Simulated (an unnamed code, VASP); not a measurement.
**Hf in VASP and in the unnamed code**

```
CELL_PARAMETERS angstrom
3.20442 0.00000 0.00000
-1.60221 2.77511 0.00000
0.00000 0.00000 5.06501
ATOMIC_POSITIONS crystal
Hf 0.33333 0.66667 0.25000
Hf 0.66667 0.33333 0.75000
```

Change from the starting cell: volume scaled by 1, PAW files.

Alike in both runs: task single point; functional PBE; k mesh 14 × 14 × 8; occupations fermi-dirac, width 0.05 eV; no spin polarisation.

|  | VASP | unnamed code |
| --- | --- | --- |
| version | VASP 6.6.1 | unnamed code |
| potentials or method | VASP PAW PBE potentials, release 64 (Hf_pv) | PAW with the unnamed code's default frozen-core files, scalar-relativistic |
| plane-wave cutoff (eV) | 520 | 420 |
| valence electrons in the cell | 20 | 52 |

```tsv
	VASP	unnamed code	unnamed code less VASP
pressure (GPa)	-0.4	0.0	+0.44
traceless stress, the component that is largest in VASP (GPa)	-0.09	-0.02	+0.068
```

The functional is the same, so the differences come from potentials, cutoffs and numerics. VASP's potentials hold 20 valence electrons a cell and the unnamed code's 52, so a difference there can come from the potentials and not from the codes.

Neither program's run includes spin-orbit coupling.

How long it took:

- unnamed code: 7.5 s of wall time on 1 thread of an Intel Xeon Platinum 8488C (Sapphire Rapids), started by `dft run input.yaml --threads 1 --pin off --max-ram 2048MiB --backend cpu --events-out ev --progress --plain --runs-dir out`.

Each time is that of a single run on a shared host, so it is rough. A time includes anything else that the run computed. The unnamed code was a development build.
